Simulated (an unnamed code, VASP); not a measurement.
**La in VASP and in the unnamed code**

The input INCAR:

```
PREC = Accurate
ENCUT = 600
EDIFF = 1E-6
ISMEAR = -1
SIGMA = 0.05
LREAL = F
LASPH = T
NELM = 60
ALGO = Fast
ISIF = 3
LWAVE = F
LCHARG = F
GGA = RE
IBRION = 2
NSW = 60
EDIFFG = -0.01
```

Contents of KPOINTS:

```
regular mesh
0
Gamma
  8 8 3
```

File POSCAR:

```
La
1.0
    3.7700000000      0.0000000000      0.0000000000
   -1.8850000000      3.2649157723      0.0000000000
    0.0000000000      0.0000000000     12.1590000000
La
4
Direct
    0.6666666667      0.3333333333      0.2500000000
    0.3333333333      0.6666666667      0.7500000000
    0.0000000000      0.0000000000      0.5000000000
    0.0000000000      0.0000000000      0.0000000000
```

Contents of input.yaml:

```yaml
crystal:
  lattice:
    - [3.77, 0.0, 0.0]
    - [-1.885, 3.2649157723, 0.0]
    - [0.0, 0.0, 12.159]
  atoms:
    - { symbol: La, position: [0.6666666667, 0.3333333333, 0.25] }
    - { symbol: La, position: [0.3333333333, 0.6666666667, 0.75] }
    - { symbol: La, position: [0.0, 0.0, 0.5] }
    - { symbol: La, position: [0.0, 0.0, 0.0] }
hamiltonian:
  xc: revpbe
  pseudopotentials: { kind: paw }
kpoints:
  mp_grid: { grid: [8, 8, 3] }
scf:
  occupations: { method: fermi_dirac, width: 0.05 }
output:
  forces: true
  stress: true
  eigenvalues: true
relax:
  f_tol: 0.01
  max_steps: 40
  cell: { stress_tol: 0.05 }
```

Alike in both runs: task relaxation of cell and atoms; functional revPBE; k mesh 8 × 8 × 3; occupations fermi-dirac, width 0.05 eV; no spin polarisation.

|  | VASP | unnamed code |
| --- | --- | --- |
| version | VASP 6.6.1 | unnamed code |
| potentials or method | VASP PAW PBE potentials, release 64 (La) | unnamed-code PAW |
| plane-wave cutoff (eV) | 600 | 420 |
| valence electrons in the cell | 44 | 44 |

VASP gave:

* gap on the k mesh at the Fermi level, each at its own relaxed structure (eV): none
* relaxed volume (Å³/atom): 38.61
* relaxed length of the cell vector where the two differ most in proportion (Å): 3.810

Problem. Which values does the unnamed code return?

Solution. gap on the k mesh at the Fermi level, each at its own relaxed structure (eV): none; relaxed volume (Å³/atom): 38.50; relaxed length of the cell vector where the two differ most in proportion (Å): 3.807.

VASP's potentials were made for PBE, not for revPBE. A gap of «none» marks a metal or a gap that the smearing closes.

Neither program's run includes spin-orbit coupling. Noted on the unnamed code's run: the plane-wave basis is chosen anew once the cell has moved, so the energies of steps on either side of that aren't comparable.

Cost of the runs:

|  | VASP | unnamed code |
| --- | --- | --- |
| wall time | not given | 13 s |
| run on | 1 core | 2 threads |
| processor | Intel Xeon Platinum 8375C (Ice Lake) | Arm Neoverse V2 |
| launch command | `mpirun -np 1 vasp_std > vasp.out` | `dft run input.yaml --threads 2 --pin off --max-ram 5632MiB --backend cpu --events-out ev --progress --plain --runs-dir out` |

Each time is that of a single run on a shared host, so it is rough. The unnamed code's time covers its whole relaxation, of 4 steps. The unnamed code was a development build. These times show the scale of the cost.
